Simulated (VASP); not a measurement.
Write the native input for VASP 6.6.1 that does the following.

```yaml
Task: single point
Functional: PBE
Potentials_or_basis: VASP PAW PBE potentials, release 64 (Hf_pv, S)
Cutoff: 400 eV
k_mesh: 6 × 6 × 1
Occupations: gaussian, width 0.01 eV
Spin: no spin polarisation
Dipole_correction: yes
Further_INCAR_settings: ALGO = Normal; EDIFF = 1e-06; NBANDS = 18; NELMDL = -8
```

The structure of HfS2 lies in POSCAR:

```
HfS2
1.0
    3.6489762834      0.0000000000      0.0000000000
   -1.8244881417      3.1601061592      0.0000000000
    0.0000000000      0.0000000000     30.4302746848
Hf S
1 2
Direct
    0.0000000000      0.0000000000      0.2957580927
    0.3333333333      0.6666666667      0.3428010990
    0.6666666667      0.3333333333      0.2487150863
```

These files were run (other wordings do the same):

INCAR

```
  PREC = Accurate
  ENCUT = 400
  EDIFF = 1E-6
  ISMEAR = 0
  SIGMA = 0.01
  LREAL = F
  LASPH = T
  NELM = 120
  ALGO = Normal
  ISIF = 2
  LWAVE = F
  LCHARG = F
  LDIPOL = T
  IDIPOL = 3
  DIPOL = 0.5 0.5 0.296
  GGA = PE
  NBANDS = 18
  GGA_COMPAT = F
  NELMDL = -8
```

KPOINTS

```
Automatic mesh
0
Gamma
  6 6 1
```

Potentials or basis: VASP PAW PBE potentials, release 64 (Hf_pv, S).

The run is started by

```sh
$ cat potpaw_PBE.64/Hf_pv/POTCAR potpaw_PBE.64/S/POTCAR > POTCAR
$ mpirun -np 1 vasp_std > vasp.out
```

Results of the run:

```yaml
Largest_force: 0.118 eV/Å
Band_gap_on_the_k_mesh: 1.35 eV (least direct gap 2.09 eV)
```

Caveat: spin-orbit coupling is left out, which moves the levels of the heavy elements.

Wall time 81 s on 1 thread of Intel Xeon 8481C (shared host), peak memory 0.32 GiB.
